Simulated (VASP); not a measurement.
Input of a VASP 6.6.1 run:

The input INCAR:

```
PREC = Accurate ; ENCUT = 600
EDIFF = 1E-6 ; ISMEAR = -1
SIGMA = 0.1 ; LREAL = F
LASPH = T ; NELM = 200
ALGO = Normal ; ISIF = 2
LWAVE = F ; LCHARG = F
ISPIN = 2 ; MAGMOM = 3 3
LORBIT = 11 ; LMAXMIX = 4
GGA = PE ; ISYM = 0
NBANDS = 20 ; GGA_COMPAT = F
```

Contents of KPOINTS:

```
Automatic mesh
0
Gamma
  7 12 10
```

Contents of POSCAR:

```
Co
1.0
   -1.7993500000     -3.5987000000     -1.7993500000
   -1.7993500000      0.0000000000     -1.7993500000
    1.7993500000      0.0000000000     -1.7993500000
Co
2
Direct
    0.0000000000      0.0000000000      0.0000000000
    0.5000000000      0.0000000000      0.5000000000
```

Potentials or basis: VASP PAW PBE potentials, release 64 (Co).

Command:

```sh
$ cat potpaw_PBE.64/Co/POTCAR > POTCAR
$ mpirun -np 1 vasp_std > vasp.out
```

Estimate the net moment.

3.40 μB per cell.

Estimate the pressure.

-11.9 GPa.

Estimate the site moments.

Co +1.73 μB.

Stress tensor (GPa, compression positive):
```
-11.75  -0.08   0.06
 -0.08 -12.05  -0.08
  0.06  -0.08 -11.75
```

Caveat: the cell stands under tension.

The PBE single point behind this (2 atoms in its input) took 9.4 min of wall time on one MPI rank of virtual AMD Turin. The host was shared with other jobs, which can slow a run.
